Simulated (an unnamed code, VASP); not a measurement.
## Two plane-wave programs on Si2Ni

File INCAR:

```
PREC = Accurate
ENCUT = 520
EDIFF = 1E-6
ISMEAR = 0
SIGMA = 0.15
LREAL = F
LASPH = T
NELM = 100
ALGO = Normal
ISIF = 2
LWAVE = F
LCHARG = T
GGA = PE
LELF = T
LVHAR = T
NBANDS = 37
```

The input KPOINTS:

```
Automatic mesh
0
Gamma
  14 14 5
```

File POSCAR:

```
Si2Ni
1.0
    2.7234129136     -2.7234129136      0.0000000000
    2.7234129136      0.0000000000     -2.7234129136
    6.0241760965      6.0241760965      6.0241760965
Si Ni
6 3
Direct
    0.6666666667      0.6666666667      0.3767488708
    1.0000000000      0.0000000000      0.0753618296
    0.3333333333      0.3333333333      0.6781359119
    0.6666666667      0.6666666667      0.8288294325
    1.0000000000      1.0000000000      0.5274423914
    0.3333333333      0.3333333333      0.2260553502
    0.0000000000      0.0000000000      0.7534826722
    0.3333333333      0.3333333333      0.4520956311
    0.6666666667      0.6666666667      0.1507085899
```

Input for the unnamed code:

```yaml
crystal:
  lattice:
    - [2.7234129136, -2.7234129136, 0.0]
    - [2.7234129136, 0.0, -2.7234129136]
    - [6.0241760965, 6.0241760965, 6.0241760965]
  atoms:
    - { symbol: Si, position: [0.6666666667, 0.6666666667, 0.3767488708] }
    - { symbol: Si, position: [1.0, 0.0, 0.0753618296] }
    - { symbol: Si, position: [0.3333333333, 0.3333333333, 0.6781359119] }
    - { symbol: Si, position: [0.6666666667, 0.6666666667, 0.8288294325] }
    - { symbol: Si, position: [1.0, 1.0, 0.5274423914] }
    - { symbol: Si, position: [0.3333333333, 0.3333333333, 0.2260553502] }
    - { symbol: Ni, position: [0.0, 0.0, 0.7534826722] }
    - { symbol: Ni, position: [0.3333333333, 0.3333333333, 0.4520956311] }
    - { symbol: Ni, position: [0.6666666667, 0.6666666667, 0.1507085899] }
basis:
  ecutwfc: 420
kpoints:
  mp_grid: { grid: [14, 14, 5] }
hamiltonian:
  xc: pbe
scf:
  occupations: { method: gaussian, width: 0.15 }
output:
  forces: true
  stress: true
  eigenvalues: true
```

Alike in both runs: task single point; functional PBE; k mesh 14 × 14 × 5; occupations gaussian, width 0.15 eV; no spin polarisation.

|  | VASP | unnamed code |
| --- | --- | --- |
| version | VASP 6.6.1 | unnamed code |
| potentials or method | VASP PAW PBE potentials, release 64 (Si, Ni) | scalar-relativistic, plane waves, PAW |
| plane-wave cutoff (eV) | 520 | 420 |
| valence electrons in the cell | 54 | 78 |

|  | VASP | unnamed code | unnamed code less VASP |
| --- | --- | --- | --- |
| gap on the k mesh at the Fermi level (eV) | none | none | - |
| pressure (GPa) | -3.9 | -3.9 | -0.06 |
| traceless stress, the component that is largest in VASP (GPa) | -0.09 | -0.06 | +0.022 |
| rms of the force components (eV/Å) | 0.188 | 0.189 | +0.0007 |

Atom by atom the forces differ by 0.003 eV/Å (rms over components). A gap of «none» marks a metal or a gap that the smearing closes. VASP's potentials hold 54 valence electrons a cell and the unnamed code's 78, so a difference there can come from the potentials and not from the codes.

Cost of the runs:

- unnamed code: 29 s of wall time on 2 threads of an Arm Neoverse V1, started by `dft run input.yaml --threads 2 --pin off --max-ram 5120MiB --backend cpu --events-out ev --progress --plain --runs-dir out`.

Each time is that of a single run on a host shared with other jobs, which can slow it. A run may also have computed things that aren't shown. The unnamed code was a development build.
